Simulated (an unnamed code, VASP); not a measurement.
**ZrH: VASP beside the unnamed code**

```
CELL_PARAMETERS angstrom
3.28546 0.00000 0.00000
0.00000 3.28546 0.00000
0.00000 0.00000 5.01311
ATOMIC_POSITIONS crystal
Zr 0.00000 0.50000 0.00000
Zr 0.50000 0.00000 0.50000
H 0.00000 0.00000 0.75000
H 0.00000 0.00000 0.25000
```

Change from the starting cell: volume scaled by 1.04, PAW files.

Alike in both runs: task electric field gradients; functional PBEsol; k mesh 9 × 9 × 6; occupations fermi-dirac, width 0.02 eV; no spin polarisation.

```csv
,VASP,unnamed code
version,VASP 6.6.1,unnamed code
potentials or method,"VASP PAW PBE potentials, release 64 (Zr_sv, H)","PAW with the unnamed code's default frozen-core files, scalar-relativistic"
plane-wave cutoff (eV),520,420
valence electrons in the cell,26,26
```

The unnamed code gave:

```
pressure (GPa)                                                : -6.7
traceless stress, the component that is largest in VASP (GPa) : 0.70
size of Vzz on the site where it differs most (V/Å²)          : 66.9
```

Task: Estimate VASP's values.

Result: Pressure (GPa): -6.7; traceless stress, the component that is largest in VASP (GPa): 0.70; size of Vzz on the site where it differs most (V/Å²): 69.4.

VASP's potentials were made for PBE, not for PBEsol.

Run times:

|  | VASP | unnamed code |
| --- | --- | --- |
| wall time | not given | 5.3 s |
| run on | 1 core | 1 thread |
| processor | AMD EPYC 9R14 (Zen 4) | Intel Xeon Platinum 8259CL (Skylake/Cascade Lake) |
| launch command | `mpirun -np 1 vasp_std > vasp.out` | `dft run input.yaml --threads 1 --pin off --max-ram 4096MiB --backend cpu --events-out ev --progress --plain --runs-dir out` |

Each time is that of a single run on a shared host, so it is rough. A run may also have computed things that aren't shown. The unnamed code was a development build. These times show the scale of the cost.
